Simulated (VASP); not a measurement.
# Hg2PdRh (P1) in VASP: single point with PBE

Aim: the single point of Hg2PdRh with PBE.

Program: VASP 6.6.1. These are calculated values, not measurements. Logs are shortened: lines on timing, memory, paths and dates and some standing lists are left out, and cuts for length are marked.

**1. The cell of the first run**

The typed cell holds 4 atoms: a = 4.400 Å, b = 4.220 Å, c = 3.662 Å, α = 91.31°, β = 89.58°, γ = 90.24°.

**2. Single point, PBE**

Contents of INCAR:

```
SYSTEM = Hg2PdRh
PREC = Accurate
ENCUT = 400
EDIFF = 1E-6
ISMEAR = 1
SIGMA = 0.15
LREAL = .False.
LASPH = .True.
NELM = 120
ALGO = Normal
ISIF = 2
LWAVE = .False.
LCHARG = .False.
GGA = PE
NBANDS = 32
GGA_COMPAT = .False.
```

Contents of KPOINTS:

```
regular mesh
0
Gamma
  3 4 4
  0 0 0
```

Contents of POSCAR:

```
Hg2PdRh
1.0
    4.3999730000     -0.0089010000      0.0156900000
   -0.0089010000      4.2195120000     -0.0483520000
    0.0135190000     -0.0416600000      3.6621680000
Hg Pd Rh
2 1 1
Direct
    0.9786733016      0.0022325247      0.0477674872
    0.4840085256      0.5504306165      0.0195974973
    0.9663565986      0.4088273021      0.5621739589
    0.4766654040      0.0149904769      0.4380148424
```

Potentials or basis: VASP PAW PBE potentials, release 64 (Hg, Pd, Rh_pv).

The run is started by

```console
cat potpaw_PBE.64/Hg/POTCAR potpaw_PBE.64/Pd/POTCAR potpaw_PBE.64/Rh_pv/POTCAR > POTCAR
mpirun -np 1 vasp_std > vasp.out
```

OUTCAR:

```text
SYSTEM = Hg2PdRh
   PREC = Accurate
   ENCUT = 400
   EDIFF = 1E-6
   ISMEAR = 1
   LREAL = .False.
   LASPH = .True.
   NELM = 120
   ISIF = 2
   GGA = PE

 ion  position               nearest neighbor table
   1  0.979  0.002  0.048-   3 2.50   3 2.52   4 2.62   4 2.62   2 2.89   2 2.93   3 3.04   4 3.12
                             4 3.15   3 3.17   2 3.19   2 3.20
   2  0.484  0.550  0.020-   4 2.46   3 2.75   4 2.76   1 2.89   3 2.89   4 2.93   1 2.93   3 2.99
                             4 3.07   3 3.08   1 3.19   1 3.20
   3  0.966  0.409  0.562-   1 2.50   1 2.52   4 2.75   2 2.75   4 2.83   2 2.89   2 2.99   1 3.04
                             2 3.08   1 3.17   4 3.39
   4  0.477  0.015  0.438-   2 2.46   1 2.62   1 2.62   3 2.75   2 2.76   3 2.83   2 2.93   2 3.07
                             1 3.12   1 3.15   3 3.39

  LATTYP: Found a triclinic cell.
 ALAT       =     3.6624299009
 B/A-ratio  =     1.5082773484
 C/A-ratio  =     1.2013909063
 COS(alpha) =     0.0016388398
 COS(beta)  =     0.0072798912
 COS(gamma) =     0.6455607348

  Lattice vectors:

 A1 = (  -0.0135190000,   0.0416600000,  -3.6621680000)
 A2 = (  -0.0046180000,  -4.1778520000,  -3.6138160000)
 A3 = (  -4.3999730000,   0.0089010000,  -0.0156900000)

Analysis of symmetry for initial positions (statically):
=====================================================================
 Subroutine PRICEL returns:
 Original cell was already a primitive cell.

 Routine SETGRP: Setting up the symmetry group for a
 triclinic supercell.

 Subroutine GETGRP returns: Found  1 space group operations
 (whereof  1 operations were pure point group operations)
 out of a pool of  2 trial point group operations.

The static configuration has the point symmetry C_1 .

Analysis of symmetry for dynamics (positions and initial velocities):
=====================================================================
 Subroutine PRICEL returns:
 Original cell was already a primitive cell.

 Routine SETGRP: Setting up the symmetry group for a
 triclinic supercell.

 Subroutine GETGRP returns: Found  1 space group operations
 (whereof  1 operations were pure point group operations)
 out of a pool of  2 trial point group operations.

The dynamic configuration has the point symmetry C_1 .

 Subroutine INISYM returns: Found  1 space group operations
 (whereof  1 operations are pure point group operations),
 and found     1 'primitive' translations

----------------------------------------------------------------------------------------

                                     Primitive cell

  volume of cell :      67.9808

  direct lattice vectors                    reciprocal lattice vectors
     4.399973000 -0.008901000  0.015690000     0.227278045  0.000469887 -0.000833658
    -0.008901000  4.219512000 -0.048352000     0.000469887  0.237026100  0.002694621
     0.013519000 -0.041660000  3.662168000    -0.000967534  0.003127468  0.273101444

  length of vectors
     4.400009978  4.219798415  3.662429901     0.227280060  0.237041882  0.273121065

  position of ions in fractional coordinates (direct lattice)
     0.978673302  0.002232525  0.047767487
     0.484008526  0.550430617  0.019597497
     0.966356599  0.408827302  0.562173959
     0.476665404  0.014990477  0.438014842

  ion indices of the primitive-cell ions
   primitive index   ion index
                 1           1
                 2           2
                 3           3
                 4           4

----------------------------------------------------------------------------------------

 KPOINTS: regular mesh

Automatic generation of k-mesh.
 Grid dimensions read from file:
 generate k-points for:    3    4    4

 Generating k-lattice:

  Cartesian coordinates                     Fractional coordinates (reciprocal lattice)
     0.075759348  0.000156629 -0.000277886     0.333333333 -0.000000000  0.000000000
     0.000117472  0.059256525  0.000673655    -0.000000000  0.250000000  0.000000000
    -0.000241884  0.000781867  0.068275361     0.000000000  0.000000000  0.250000000

  Length of vectors
     0.075760020  0.059260470  0.068280266

  Shift w.r.t. Gamma in fractional coordinates (k-lattice)
     0.000000000  0.000000000  0.000000000

 Subroutine IBZKPT returns following result:
 ===========================================

 Found     26 irreducible k-points:

 Following reciprocal coordinates:
            Coordinates               Weight
  0.000000  0.000000  0.000000      1.000000
  0.333333 -0.000000  0.000000      2.000000
 -0.000000  0.250000 -0.000000      2.000000
  0.333333  0.250000  0.000000      2.000000
 -0.333333  0.250000  0.000000      2.000000
 -0.000000  0.500000 -0.000000      1.000000
[... 16 lines left out ...]
  0.333333  0.250000  0.500000      2.000000
 -0.333333  0.250000  0.500000      2.000000
 [... further k-points ...]
   k-points           NKPTS =     26   k-points in BZ     NKDIM =     26   number of bands    NBANDS=     32
   number of dos      NEDOS =    301   number of ions     NIONS =      4
   total plane-waves  NPLWV =  20160
   dimension x,y,z NGX =    30 NGY =   28 NGZ =   24
   dimension x,y,z NGXF=    60 NGYF=   56 NGZF=   48
   ions per type =               2   1   1
   NGX,Y,Z   is equivalent  to a cutoff of  11.33, 11.03, 10.89 a.u.
   NGXF,Y,Z  is equivalent  to a cutoff of  22.67, 22.06, 21.79 a.u.
 SYSTEM =  Hg2PdRh
   PREC   = accura    normal or accurate (medium, high low for compatibility)
   ISTART =      0    job   : 0-new  1-cont  2-samecut
   ICHARG =      2    charge: 1-file 2-atom 10-const
   ISPIN  =      1    spin polarized calculation?
   LNONCOLLINEAR =      F non collinear calculations
   LSORBIT =      F    spin-orbit coupling
   LASPH  =      T    aspherical Exc in radial PAW
   ENCUT  =  400.0 eV  29.40 Ry    5.42 a.u.   7.18  6.88  5.97*2*pi/ulx,y,z
   NELM   =    120;   NELMIN=  2; NELMDL= -5     # of ELM steps
   EDIFF  = 0.1E-05   stopping-criterion for ELM
   LREAL  =      F    real-space projection
[... 7 lines left out ...]
   TEBEG  =    0.0;   TEEND  =   0.0 temperature during run
   PSTRESS=    0.0 pullay stress
   NELECT =      49.0000    total number of electrons
   NUPDOWN=      -1.0000    fix difference up-down
   EMIN   =  10.00;   EMAX   =-10.00  energy-range for DOS
   EFERMI =   0.00;   METHOD = LEGACY
   ISMEAR =     1;   SIGMA  =   0.15  broadening in eV -4-tet -1-fermi 0-gaus
   EFERMI_NEDOS =   21; number of points for ismear=-14 and -15
   IALGO  =     38    algorithm
   IMIX   =      4    mixing-type and parameters
     AMIX     =   0.40;   BMIX     =  1.00
     AMIX_MAG =   1.60;   BMIX_MAG =  1.00
  volume/ion in A,a.u.               =      17.00       114.69
  Fermi-wavevector in a.u.,A,eV,Ry     =   1.467838  2.773811 29.314402  2.154548
  Thomas-Fermi vector in A             =   2.583408
   LORBIT       =      0    0 simple, 1 ext, 2 COOP (PROOUT), +10 PAW based schemes
   GGA     = PE    functional components
   LHFCALC =     F    Hartree Fock is set to
   AEXX    =    0.0000 exact exchange contribution
   IVDW    =     0    specifies the selected vdW correction
   LEPSILON=     F    determine dielectric tensor
   LRPA    =     F    only Hartree local field effects (RPA)
 non-spin polarized calculation
 Methfessel and Paxton  Order N= 1 SIGMA  =   0.15
  energy-cutoff  :      400.00
  volume of cell :       67.98
 maximum number of plane-waves:      1252
 NGX is ok and might be reduce to    30
   NGX = 15   NGY = 13   NGZ = 11

 number of electron      48.9999993 magnetization

 Free energy of the ion-electron system (eV)
  ---------------------------------------------------
  ext. energy  EPLUGINS =         0.00000000
  ---------------------------------------------------
  free energy    TOTEN  =       -11.36375918 eV

  energy without entropy =      -11.36204628  energy(sigma->0) =      -11.36318821

 E-fermi :   6.6068     XC(G=0): -12.5557

 val. band max:        6.5614036311   @ k =   0.3333   0.2500   0.5000
 cond. band min:       6.7011334296   @ k =  -0.3333  -0.0000   0.2500
 fundamental gap:      0.1397297985
 Fermi energy:         6.6068102237

 k-point     1 :       0.0000    0.0000    0.0000
  band No.  band energies     occupation
      1     -38.8496      2.00000
      2     -38.7880      2.00000
      3     -38.6441      2.00000
      4      -2.6665      2.00000
      5      -1.7407      2.00000
      6      -1.6743      2.00000
[... 24 lines left out ...]
     31      15.8134      0.00000
     32      16.2349      0.00000

 k-point     2 :       0.3333   -0.0000    0.0000
  band No.  band energies     occupation
      1     -38.8514      2.00000
      2     -38.7876      2.00000
      3     -38.6441      2.00000
      4      -1.6622      2.00000
      5      -1.4410      2.00000
      6      -1.2469      2.00000
[... 24 lines left out ...]
     31      15.2891      0.00000
     32      16.9327      0.00000

 k-point     3 :      -0.0000    0.2500   -0.0000
  band No.  band energies     occupation
      1     -38.8498      2.00000
      2     -38.7888      2.00000
      3     -38.6450      2.00000
      4      -2.0291      2.00000
      5      -1.4501      2.00000
      6      -1.4201      2.00000
[... 24 lines left out ...]
     31      15.7544      0.00000
     32      16.7151      0.00000

 k-point     4 :       0.3333    0.2500    0.0000
  band No.  band energies     occupation
      1     -38.8512      2.00000
      2     -38.7887      2.00000
      3     -38.6449      2.00000
      4      -1.6155      2.00000
      5      -1.1518      2.00000
      6      -1.0348      2.00000
[... 654 lines left out ...]
     31      14.4130      0.00000
     32      16.4339      0.00000

 k-point    23 :       0.3333    0.2500    0.5000
  band No.  band energies     occupation
      1     -38.8500      2.00000
      2     -38.7954      2.00000
      3     -38.6493      2.00000
      4      -1.5468      2.00000
      5      -1.2654      2.00000
      6      -1.1461      2.00000
[... 24 lines left out ...]
     31      14.5792      0.00000
     32      17.7825      0.00000

 k-point    24 :      -0.3333    0.2500    0.5000
  band No.  band energies     occupation
      1     -38.8500      2.00000
      2     -38.7954      2.00000
      3     -38.6493      2.00000
      4      -1.5663      2.00000
      5      -1.2837      2.00000
      6      -1.1313      2.00000
[... 24 lines left out ...]
     31      14.6213      0.00000
     32      17.7025      0.00000

 [... further k-points ...]

------------------------ aborting loop because EDIFF is reached ----------------------------------------

  FORCE on cell =-STRESS in cart. coord.  units (eV):
  Direction    XX          YY          ZZ          XY          YZ          ZX
  --------------------------------------------------------------------------------------
  -------------------------------------------------------------------------------------
  Total        6.1016091     10.0905395      8.0557219     -0.0012305      2.5180003     -0.2759613
  in kB      143.8032088    237.8146376    189.8578935     -0.0290010     59.3444311     -6.5038778
  external PRESSURE =     190.4919133 kB  Pullay stress =       0.0000000 kB

 VOLUME and BASIS-vectors are now :
 -----------------------------------------------------------------------------
  energy-cutoff  :      400.00
  volume of cell :       67.98
      direct lattice vectors                 reciprocal lattice vectors
     4.399973000 -0.008901000  0.015690000     0.227278045  0.000469887 -0.000833658
    -0.008901000  4.219512000 -0.048352000     0.000469887  0.237026100  0.002694621
     0.013519000 -0.041660000  3.662168000    -0.000967534  0.003127468  0.273101444

 POSITION                                       TOTAL-FORCE (eV/Angst)
 -----------------------------------------------------------------------------------
      4.30676     -0.00128      0.19018         0.235596     -2.427974     -1.099938
      2.12499      2.31742      0.05275        -0.408703     -2.217011     -1.685518
      4.25590      1.69303      2.05417         0.383176      3.217360     -0.405460
      2.10310      0.04076      1.61084        -0.210069      1.427625      3.190917
 -----------------------------------------------------------------------------------
    total drift:                               -0.000214     -0.000272     -0.000293

  FREE ENERGIE OF THE ION-ELECTRON SYSTEM (eV)
  ---------------------------------------------------
  free  energy   TOTEN  =       -11.3637591785 eV

  energy  without entropy=      -11.3620462770  energy(sigma->0) =      -11.36318821
```

Run time: 35 s. Hardware: 1 thread of Intel Xeon (Emerald Rapids), shared host; peak memory 0.17 GiB.

Results:

| Property | Result |
| --- | --- |
| Free energy | -11.3638 eV |
| Pressure | 19.0 GPa |
| Largest force | 3.502 eV/Å |
| Band gap on the k mesh | zero (an odd number of electrons rules out a gap without spin polarisation) |

Forces on the atoms (eV/Å):
```
Hg   0.236 -2.428 -1.100
Hg  -0.409 -2.217 -1.686
Pd   0.383  3.217 -0.405
Rh  -0.210  1.428  3.191
```

Levels at points of the mesh, in eV from the Fermi level:
```tsv
k point	band 21	band 22	band 23	band 24	band 25	band 26	band 27	band 28	band 29	band 30
(0.00, 0.00, 0.00)	-0.88	-0.75	-0.28	-0.07	0.26	1.61	3.87	4.15	6.42	8.63
(0.00, 0.50, 0.00)	-1.50	-1.27	-1.13	-0.51	-0.50	4.60	4.73	5.40	6.02	7.65
(0.00, 0.00, 0.50)	-1.35	-1.27	-0.93	-0.11	-0.08	2.67	5.58	5.77	6.85	7.01
(0.00, 0.50, 0.50)	-1.30	-0.64	-0.60	-0.07	0.56	1.39	1.44	6.18	6.71	6.92
```

Caveat: the k points lie up to 0.48 Å⁻¹ apart, too coarse for converged energies and pressures of a metal; spin-orbit coupling is left out, which moves the levels of the heavy elements; forces of over 1 eV/Å act on the atoms, so gaps and moduli don't describe the material at rest.

The gap in the log of VASP goes by the Fermi energy; the results here count the filled bands.